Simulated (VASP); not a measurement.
# Zn4SnN (Cmmm) in VASP: single point with PBE

Aim: the single point of Zn4SnN with PBE.

Everything below comes from runs of VASP 6.6.1. Logs are shortened: lines on timing, memory, paths and dates and some standing lists are left out, and cuts for length are marked.

## (1) The cell of the first run

It takes space group Cmmm (No. 65, orthorhombic). The conventional cell has a = 5.536 Å, b = 12.399 Å, c = 3.010 Å, α = 90.00°, β = 90.00°, γ = 90.00°. Zn (site symmetry m2m) has 2 N at 2.05 Å and 5 Zn at 2.67 to 2.77 Å within 2.8 Å. Within 3.5 Å of Zn (site symmetry 2/m) lie 8 Zn at 2.67 to 3.01 Å and 2 N at 3.39 Å. Sn (site symmetry mmm) has 2 Sn at 3.01 Å and 12 Zn at 3.10 to 3.71 Å and 4 N at 3.15 Å within 4.0 Å. N (site symmetry mmm) has 4 Zn at 2.05 Å within 2.7 Å.

The cell was generated, and may not be a known phase.

## (2) Single point, PBE

The input, INCAR:

```
SYSTEM = Zn4SnN
PREC = Accurate
ENCUT = 520
EDIFF = 1E-7
ISMEAR = 0
SIGMA = 0.1
LREAL = .FALSE.
LASPH = .TRUE.
NELM = 60
ALGO = Normal
ISIF = 2
LWAVE = .FALSE.
LCHARG = .FALSE.
GGA = PE
NBANDS = 42
```

The input, KPOINTS:

```
regular mesh
0
G
  8 8 12
  0 0 0
```

The input, POSCAR:

```
Zn4SnN
1.0
    2.7680634712     -6.1993723387      0.0000000000
    2.7680634712      6.1993723387      0.0000000000
    0.0000000000      0.0000000000      3.0097440235
Zn Sn N
4 1 1
Direct
    0.3883186596      0.6116813404      0.0000000000
    0.6116813404      0.3883186596      0.0000000000
    0.5000000000      0.0000000000      0.5000000000
    0.0000000000      0.5000000000      0.5000000000
    0.0000000000      0.0000000000      0.0000000000
    0.5000000000      0.5000000000      0.5000000000
```

Potentials or basis: VASP PAW PBE potentials, release 64 (Zn, Sn_d, N).

Command:

```
cat potpaw_PBE.64/Zn/POTCAR potpaw_PBE.64/Sn_d/POTCAR potpaw_PBE.64/N/POTCAR > POTCAR
mpirun -np 1 vasp_std > vasp.out
```

OUTCAR:

```text
SYSTEM = Zn4SnN
   PREC = Accurate
   ENCUT = 520
   EDIFF = 1E-7
   ISMEAR = 0
   LREAL = .FALSE.
   LASPH = .TRUE.
   NELM = 60
   ISIF = 2
   GGA = PE

 ion  position               nearest neighbor table
   1  0.388  0.612  0.000-   6 2.05   6 2.05   3 2.67   3 2.67   4 2.67   4 2.67   2 2.77   5 3.10
                             5 3.10
   2  0.612  0.388  0.000-   6 2.05   6 2.05   3 2.67   3 2.67   4 2.67   4 2.67   1 2.77   5 3.10
                             5 3.10
   3  0.500  0.000  0.500-   1 2.67   2 2.67   1 2.67   2 2.67   4 2.77   4 2.77
   4  0.000  0.500  0.500-   1 2.67   2 2.67   1 2.67   2 2.67   3 2.77   3 2.77
   5  0.000  0.000  0.000-   2 3.10   1 3.10   2 3.10   1 3.10
   6  0.500  0.500  0.500-   1 2.05   2 2.05   1 2.05   2 2.05

  LATTYP: Found a base centered orthorhombic cell.
 ALAT       =     5.5361269424
 B/A-ratio  =     2.2396062819
 C/A-ratio  =     0.5436551681

  Lattice vectors:

 A1 = (   2.7680634712,  -6.1993723387,   0.0000000000)
 A2 = (   2.7680634712,   6.1993723387,   0.0000000000)
 A3 = (   0.0000000000,   0.0000000000,   3.0097440235)

Analysis of symmetry for initial positions (statically):
=====================================================================
 Subroutine PRICEL returns:
 Original cell was already a primitive cell.

 Routine SETGRP: Setting up the symmetry group for a
 base centered orthorhombic supercell.

 Subroutine GETGRP returns: Found  8 space group operations
 (whereof  8 operations were pure point group operations)
 out of a pool of  8 trial point group operations.

The static configuration has the point symmetry D_2h.

Analysis of symmetry for dynamics (positions and initial velocities):
=====================================================================
 Subroutine PRICEL returns:
 Original cell was already a primitive cell.

 Routine SETGRP: Setting up the symmetry group for a
 base centered orthorhombic supercell.

 Subroutine GETGRP returns: Found  8 space group operations
 (whereof  8 operations were pure point group operations)
 out of a pool of  8 trial point group operations.

The dynamic configuration has the point symmetry D_2h.

 Subroutine INISYM returns: Found  8 space group operations
 (whereof  8 operations are pure point group operations),
 and found     1 'primitive' translations

----------------------------------------------------------------------------------------

                                     Primitive cell

  volume of cell :     103.2960

  direct lattice vectors                    reciprocal lattice vectors
     2.768063471 -6.199372339  0.000000000     0.180631696 -0.080653326  0.000000000
     2.768063471  6.199372339  0.000000000     0.180631696  0.080653326  0.000000000
     0.000000000  0.000000000  3.009744024     0.000000000  0.000000000  0.332254169

  length of vectors
     6.789285145  6.789285145  3.009744024     0.197820041  0.197820041  0.332254169

  position of ions in fractional coordinates (direct lattice)
     0.388318660  0.611681340  0.000000000
     0.611681340  0.388318660  0.000000000
     0.500000000  0.000000000  0.500000000
     0.000000000  0.500000000  0.500000000
     0.000000000  0.000000000  0.000000000
     0.500000000  0.500000000  0.500000000

  ion indices of the primitive-cell ions
   primitive index   ion index
                 1           1
                 2           2
                 3           3
                 4           4
                 5           5
                 6           6

----------------------------------------------------------------------------------------

 KPOINTS: regular mesh

Automatic generation of k-mesh.
 Grid dimensions read from file:
 generate k-points for:    8    8   12

 Generating k-lattice:

  Cartesian coordinates                     Fractional coordinates (reciprocal lattice)
     0.022578962 -0.010081666  0.000000000     0.125000000  0.000000000  0.000000000
     0.022578962  0.010081666  0.000000000     0.000000000  0.125000000  0.000000000
     0.000000000  0.000000000  0.027687847     0.000000000  0.000000000  0.083333333

  Length of vectors
     0.024727505  0.024727505  0.027687847

  Shift w.r.t. Gamma in fractional coordinates (k-lattice)
     0.000000000  0.000000000  0.000000000

 Subroutine IBZKPT returns following result:
 ===========================================

 Found    147 irreducible k-points:

 Following reciprocal coordinates:
            Coordinates               Weight
  0.000000  0.000000  0.000000      1.000000
  0.125000  0.000000  0.000000      4.000000
  0.250000  0.000000  0.000000      4.000000
  0.375000  0.000000  0.000000      4.000000
  0.500000  0.000000  0.000000      2.000000
  0.125000  0.125000  0.000000      2.000000
[... 16 lines left out ...]
  0.125000  0.000000  0.083333      8.000000
  0.250000  0.000000  0.083333      8.000000
 [... further k-points ...]
   k-points           NKPTS =    147   k-points in BZ     NKDIM =    147   number of bands    NBANDS=     42
   number of dos      NEDOS =    301   number of ions     NIONS =      6
   total plane-waves  NPLWV =  60000
   dimension x,y,z NGX =    50 NGY =   50 NGZ =   24
   dimension x,y,z NGXF=   100 NGYF=  100 NGZF=   48
   ions per type =               4   1   1
   NGX,Y,Z   is equivalent  to a cutoff of  12.24, 12.24, 13.26 a.u.
   NGXF,Y,Z  is equivalent  to a cutoff of  24.49, 24.49, 26.51 a.u.
 SYSTEM =  Zn4SnN
   PREC   = accura    normal or accurate (medium, high low for compatibility)
   ISTART =      0    job   : 0-new  1-cont  2-samecut
   ICHARG =      2    charge: 1-file 2-atom 10-const
   ISPIN  =      1    spin polarized calculation?
   LNONCOLLINEAR =      F non collinear calculations
   LSORBIT =      F    spin-orbit coupling
   LASPH  =      T    aspherical Exc in radial PAW
   ENCUT  =  520.0 eV  38.22 Ry    6.18 a.u.  12.62 12.62  5.60*2*pi/ulx,y,z
   NELM   =     60;   NELMIN=  2; NELMDL= -5     # of ELM steps
   EDIFF  = 0.1E-06   stopping-criterion for ELM
   LREAL  =      F    real-space projection
   EDIFFG = 0.1E-05   stopping-criterion for IOM
   NSW    =      0    number of steps for IOM
   IBRION =     -1    ionic relax: 0-MD 1-quasi-New 2-CG
   NFREE  =      0    steps in history (QN), initial steepest desc. (CG)
   ISIF   =      2    stress and relaxation
   ISYM   =      2    0-nonsym 1-usesym 2-fastsym
   POTIM  = 0.5000    time-step for ionic-motion
   TEBEG  =    0.0;   TEEND  =   0.0 temperature during run
   PSTRESS=    0.0 pullay stress
   NELECT =      67.0000    total number of electrons
   NUPDOWN=      -1.0000    fix difference up-down
   EMIN   =  10.00;   EMAX   =-10.00  energy-range for DOS
   EFERMI =   0.00;   METHOD = LEGACY
   ISMEAR =     0;   SIGMA  =   0.10  broadening in eV -4-tet -1-fermi 0-gaus
   EFERMI_NEDOS =   21; number of points for ismear=-14 and -15
   IALGO  =     38    algorithm
   IMIX   =      4    mixing-type and parameters
     AMIX     =   0.40;   BMIX     =  1.00
     AMIX_MAG =   1.60;   BMIX_MAG =  1.00
  volume/ion in A,a.u.               =      17.22       116.18
  Fermi-wavevector in a.u.,A,eV,Ry     =   1.417116  2.677960 27.323452  2.008217
  Thomas-Fermi vector in A             =   2.538380
   LORBIT       =      0    0 simple, 1 ext, 2 COOP (PROOUT), +10 PAW based schemes
   GGA     = PE    functional components
   LHFCALC =     F    Hartree Fock is set to
   AEXX    =    0.0000 exact exchange contribution
   IVDW    =     0    specifies the selected vdW correction
   LEPSILON=     F    determine dielectric tensor
   LRPA    =     F    only Hartree local field effects (RPA)
 non-spin polarized calculation
 Gauss-broadening in eV      SIGMA  =   0.10
  energy-cutoff  :      520.00
  volume of cell :      103.30
 maximum number of plane-waves:      2811
   NGX = 25   NGY = 25   NGZ = 11

 number of electron      67.0000029 magnetization

 Free energy of the ion-electron system (eV)
  ---------------------------------------------------
  ext. energy  EPLUGINS =         0.00000000
  ---------------------------------------------------
  free energy    TOTEN  =       -14.31337080 eV

  energy without entropy =      -14.30236008  energy(sigma->0) =      -14.30786544

 E-fermi :   3.8117     XC(G=0): -10.7711

 val. band max:        3.8074641735   @ k =   0.3750   0.3750   0.2500
 cond. band min:       3.8174639437   @ k =   0.5000   0.2500   0.5000
 fundamental gap:      0.0099997703
 Fermi energy:         3.8116705542

 k-point     1 :       0.0000    0.0000    0.0000
  band No.  band energies     occupation
      1     -17.9925      2.00000
      2     -17.8252      2.00000
      3     -17.8094      2.00000
      4     -17.7252      2.00000
      5     -17.6714      2.00000
      6     -10.8859      2.00000
[... 34 lines left out ...]
     41      11.2630      0.00000
     42      13.1747      0.00000

 k-point     2 :       0.1250    0.0000    0.0000
  band No.  band energies     occupation
      1     -17.9924      2.00000
      2     -17.8253      2.00000
      3     -17.8091      2.00000
      4     -17.7252      2.00000
      5     -17.6714      2.00000
      6     -10.8775      2.00000
[... 34 lines left out ...]
     41      11.5836      0.00000
     42      13.1747      0.00000

 k-point     3 :       0.2500    0.0000    0.0000
  band No.  band energies     occupation
      1     -17.9921      2.00000
      2     -17.8255      2.00000
      3     -17.8083      2.00000
      4     -17.7253      2.00000
      5     -17.6715      2.00000
      6     -10.8569      2.00000
[... 34 lines left out ...]
     41      11.8434      0.00000
     42      12.5615      0.00000

 k-point     4 :       0.3750    0.0000    0.0000
  band No.  band energies     occupation
      1     -17.9917      2.00000
      2     -17.8258      2.00000
      3     -17.8075      2.00000
      4     -17.7253      2.00000
      5     -17.6715      2.00000
      6     -10.8360      2.00000
[... 844 lines left out ...]
     41      11.0809      0.00000
     42      12.1269      0.00000

 k-point    23 :       0.1250    0.0000    0.0833
  band No.  band energies     occupation
      1     -17.9683      2.00000
      2     -17.8242      2.00000
      3     -17.8065      2.00000
      4     -17.7345      2.00000
      5     -17.6807      2.00000
      6     -10.8220      2.00000
[... 34 lines left out ...]
     41      11.4094      0.00000
     42      12.2751      0.00000

 k-point    24 :       0.2500    0.0000    0.0833
  band No.  band energies     occupation
      1     -17.9679      2.00000
      2     -17.8245      2.00000
      3     -17.8058      2.00000
      4     -17.7346      2.00000
      5     -17.6807      2.00000
      6     -10.8020      2.00000
[... 34 lines left out ...]
     41      11.4361      0.00000
     42      12.0197      0.00000

 [... further k-points ...]
[... 5 lines left out ...]
  --------------------------------------------------------------------------------------
  -------------------------------------------------------------------------------------
  Total        0.0662668      0.2283826      0.2764901      0.0000000      0.0000000      0.0000000
  in kB        1.0278352      3.5423400      4.2885142      0.0000000      0.0000000      0.0000000
  external PRESSURE =       2.9528965 kB  Pullay stress =       0.0000000 kB

 VOLUME and BASIS-vectors are now :
 -----------------------------------------------------------------------------
  energy-cutoff  :      520.00
  volume of cell :      103.30
      direct lattice vectors                 reciprocal lattice vectors
     2.768063471 -6.199372339  0.000000000     0.180631696 -0.080653326  0.000000000
     2.768063471  6.199372339  0.000000000     0.180631696  0.080653326  0.000000000
     0.000000000  0.000000000  3.009744024     0.000000000  0.000000000  0.332254169

 POSITION                                       TOTAL-FORCE (eV/Angst)
 -----------------------------------------------------------------------------------
      2.76806      1.38471      0.00000        -0.000000      0.041078      0.000000
      2.76806     -1.38471      0.00000        -0.000000     -0.041078     -0.000000
      1.38403     -3.09969      1.50487        -0.000000      0.000000     -0.000000
      1.38403      3.09969      1.50487        -0.000000     -0.000000     -0.000000
      0.00000      0.00000      0.00000        -0.000000      0.000000     -0.000000
      2.76806      0.00000      1.50487         0.000000      0.000000     -0.000000
 -----------------------------------------------------------------------------------
    total drift:                                0.000000      0.000000     -0.000000

  FREE ENERGIE OF THE ION-ELECTRON SYSTEM (eV)
  ---------------------------------------------------
  free  energy   TOTEN  =       -14.3133708001 eV

  energy  without entropy=      -14.3023600819  energy(sigma->0) =      -14.30786544
```

Run time: 11 min. Hardware: 1 thread of Intel Xeon Platinum 8259CL at 2.50GHz (Skylake/Cascade Lake), shared host; peak memory 0.63 GiB.

Results:

- Free energy: -14.3134 eV
- Pressure: 0.3 GPa
- Largest force: 0.041 eV/Å
- Band gap on the k mesh: zero (an odd number of electrons rules out a gap without spin polarisation)

Forces on the atoms (eV/Å):
```
Zn   0.000  0.041  0.000
Zn   0.000 -0.041  0.000
Zn   0.000  0.000  0.000
Zn   0.000  0.000  0.000
Sn   0.000  0.000  0.000
N    0.000  0.000  0.000
```

Caveat: spin-orbit coupling is left out, which moves the levels of the heavy elements.
